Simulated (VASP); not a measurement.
# KZr4S8: single point with PBEsol

The system is KZr4S8, a slab with vacuum.

```
CELL_PARAMETERS angstrom
7.36000 0.00000 0.00000
-3.68000 6.37395 0.00000
0.00000 0.00000 13.90000
ATOMIC_POSITIONS crystal
Zr 0.99839 0.99996 0.17346
Zr 0.99964 0.50329 0.17842
Zr 0.49738 0.99757 0.17682
Zr 0.50068 0.50304 0.17860
S 0.33338 0.16580 0.28259
S 0.16707 0.33689 0.07519
S 0.33177 0.66650 0.28497
S 0.16585 0.83264 0.07319
S 0.82961 0.16585 0.28255
S 0.66564 0.33425 0.07616
S 0.83532 0.67342 0.28414
S 0.66388 0.83262 0.07321
K 0.07454 0.15264 0.44560
```

| Property | Result |
| --- | --- |
| Program | VASP 6.6.1 |
| Task | single point |
| Functional | PBEsol |
| Potentials or basis | VASP PAW PBE potentials, release 64 (Zr_sv, S, K_sv) |
| Cutoff | 520 eV |
| k mesh | 2 × 2 × 1 |
| Occupations | fermi-dirac, width 0.05 eV |
| Spin | collinear spin, zero start |
| Starting moments | [0.0, 0.0, 0.0, 0.0, 0.0, 0.0, 0.0, 0.0, 0.0, 0.0, 0.0, 0.0, 0.0] μB |

```json
{"Largest force": "0.024 eV/Å", "Net moment": "0.00 μB per cell", "Valence electrons inside the program's atomic spheres": "Zr 9.65; S 3.76, 3.74, 3.73 (each value once); K 7.55"}
```

Forces on the atoms (eV/Å):
```
Zr   0.005 -0.008 -0.010
Zr   0.009 -0.009  0.018
Zr  -0.001  0.018 -0.016
Zr  -0.011 -0.001  0.010
S    0.005 -0.002  0.012
S    0.000  0.006 -0.017
S    0.000 -0.005  0.019
S   -0.004  0.002 -0.018
S   -0.010  0.001  0.009
S    0.000 -0.005 -0.020
S    0.000  0.002  0.015
S    0.004 -0.003 -0.016
K    0.003  0.002  0.014
```

Levels at points of the mesh, in eV from the Fermi level:
Spin up:
```
           k point  band 48  band 49  band 50  band 51  band 52  band 53  band 54  band 55  band 56  band 57
(0.00, 0.00, 0.00)    -2.11    -2.11    -2.09    -1.18    -1.17    -0.05    -0.04    -0.01     0.59     0.59
(0.50, 0.00, 0.00)    -2.32    -2.02    -1.98    -1.76    -1.73     0.33     0.35     1.08     1.11     1.54
(0.00, 0.50, 0.00)    -2.31    -2.07    -1.96    -1.78    -1.70     0.28     0.37     1.08     1.11     1.55
(0.50, 0.50, 0.00)    -2.32    -2.02    -1.99    -1.76    -1.73     0.33     0.35     1.08     1.11     1.54
```
Spin down:
```
           k point  band 49  band 50  band 51  band 52  band 53  band 54  band 55  band 56
(0.00, 0.00, 0.00)    -2.11    -2.09    -1.18    -1.17    -0.05    -0.04    -0.01     0.59
(0.50, 0.00, 0.00)    -2.02    -1.98    -1.76    -1.73     0.33     0.35     1.08     1.11
(0.00, 0.50, 0.00)    -2.07    -1.96    -1.78    -1.70     0.28     0.37     1.08     1.11
(0.50, 0.50, 0.00)    -2.02    -1.99    -1.76    -1.73     0.33     0.35     1.08     1.11
```

Run time: 12 min on 1 thread of AMD EPYC 9R45 96-Core Processor (Zen 5), on a shared host, peak memory 1 GiB.

Caveat: the k points lie up to 0.49 Å⁻¹ apart; there is no dipole correction, which matters where the two faces differ; no moment was typed at the start, so none could form; the PAW data sets were made with another functional, which shifts forces and pressure a little.
